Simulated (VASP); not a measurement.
A run of VASP 6.6.1 is set up as follows.

The input INCAR:

```
PREC     = Accurate       # precision mode
ENCUT    = 500            # plane-wave cutoff, eV
EDIFF    = 1E-7           # SCF threshold, eV
ISMEAR   = 0              # smearing method
SIGMA    = 0.2            # smearing width, eV
LREAL    = F              # projectors in reciprocal space
LASPH    = T              # aspherical terms in the spheres
NELM     = 200            # most SCF steps
ALGO     = Normal         # electronic algorithm
ISIF     = 3              # what is computed and relaxed
LWAVE    = F              # write WAVECAR
LCHARG   = F              # write CHGCAR
GGA      = PE             # functional
IBRION   = 2              # ionic algorithm
NSW      = 36             # ionic steps
EDIFFG   = -0.08          # ionic threshold
GGA_COMPAT= F            
NELMIN   = 4            
LMAXMIX  = 6              # l up to which the mixer works
```

Contents of KPOINTS:

```
Automatic mesh
0
Gamma
  4 4 3
```

POSCAR

```
PrW2I2
1.0
    4.8455737100      0.0000000000      0.0000000000
    0.0000000000      4.8455737100      0.0000000000
    0.0000000000      0.0000000000      6.4060868800
Pr W I
1 2 2
Direct
    0.0000000000      0.0000000000      0.0000000000
    0.5000000000      0.5000000000      0.7247068300
    0.5000000000      0.5000000000      0.2752931700
    0.5000000000      0.0000000000      0.5000000000
    0.0000000000      0.5000000000      0.5000000000
```

Potentials or basis: VASP PAW PBE potentials, release 64 (Pr_3, W_sv, I), 4f in core.

The run is started by

```bash
$ cat potpaw_PBE.64/Pr_3/POTCAR potpaw_PBE.64/W_sv/POTCAR potpaw_PBE.64/I/POTCAR > POTCAR
$ mpirun -np 1 vasp_std > vasp.out
```

(1) Predict the band gap on the k mesh.

(2) What does it give for the space group after relaxing (to 0.1 Å)?

(3) What does it give for the relaxed cell?

Answers

(1) zero (an odd number of electrons rules out a gap without spin polarisation).

(2) P4/mmm (No. 123).

(3) a = 4.943 Å, b = 4.943 Å, c = 5.411 Å, α = 90.00°, β = 90.00°, γ = 90.00°.

Caveat: a cell axis changed by over 15 % at a fixed basis, so the end point is rough; spin-orbit coupling is left out, which moves the levels of the heavy elements; the 4f electrons are frozen in the core, so they carry no moment and show no levels; the run has no spin polarisation.

Cost: the PBE cell relaxation behind this (5 atoms in its input) needed 6.8 min on one MPI rank of Intel Xeon 6975P-C (Granite Rapids). The host was shared, so the time is rough.
